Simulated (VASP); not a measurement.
Write the native input for VASP 6.6.1 that does the following.

- Task: single point
- Functional: PBEsol
- Potentials or basis: VASP PAW PBE potentials, release 64 (Si, Ge_d)
- Cutoff: 520 eV
- k mesh: 6 × 6 × 6
- Occupations: gaussian, width 0.03 eV
- Spin: no spin polarisation
- Dipole correction: no
- Further INCAR settings: ALGO = Normal; EDIFF = 1e-06; NBANDS = 31

The structure of Si7Ge lies in POSCAR:

```
Si7Ge
1.0
    5.4653950700      0.0000000000      0.0000000000
    0.0000000000      5.4653950700      0.0000000000
    0.0000000000      0.0000000000      5.4653950700
Si Ge
7 1
Direct
    0.2526152100      0.2526152100      0.2526152100
    0.0000000000      0.5000000000      0.5000000000
    0.5000000000      0.5000000000      0.0000000000
    0.5000000000      0.0000000000      0.5000000000
    0.7473847900      0.2526152100      0.7473847900
    0.7473847900      0.7473847900      0.2526152100
    0.2526152100      0.7473847900      0.7473847900
   -0.0475368419     -0.0475368419     -0.0475368419
```

This cell differs from its parent crystal: atom 8 (Ge) moved -0.450 Å towards its neighbour atom 1 (Si) at 2.391 Å.

The input as run:

INCAR

```
SYSTEM = Si7Ge
PREC = Accurate
ENCUT = 520
EDIFF = 1E-6
ISMEAR = 0
SIGMA = 0.03
LREAL = .False.
LASPH = .True.
NELM = 60
ALGO = Normal
ISIF = 2
LWAVE = .False.
LCHARG = .True.
GGA = PS
LELF = .True.
LVHAR = .True.
NBANDS = 31
```

KPOINTS

```
Automatic mesh
0
Gamma
  6 6 6
  0 0 0
```

Potentials or basis: VASP PAW PBE potentials, release 64 (Si, Ge_d).

Launch:

```bash
$ cat potpaw_PBE.64/Si/POTCAR potpaw_PBE.64/Ge_d/POTCAR > POTCAR
$ mpirun -np 1 vasp_std > vasp.out
```

It gave:

```yaml
Pressure: 0.7 GPa
Largest_force: 2.660 eV/Å
Band_gap_on_the_k_mesh: 0.05 eV (least direct gap 0.41 eV)
```

Caveat: the cell differs from its parent crystal (atom 8 (Ge) moved -0.450 Å towards its neighbour atom 1 (Si) at 2.391 Å); the PAW data sets were made with another functional, which shifts forces and pressure a little.

Run time: 69 s on 1 thread of Intel(R) Xeon(R) 6975P-C (Granite Rapids), with other jobs on the host, peak memory 0.33 GiB.
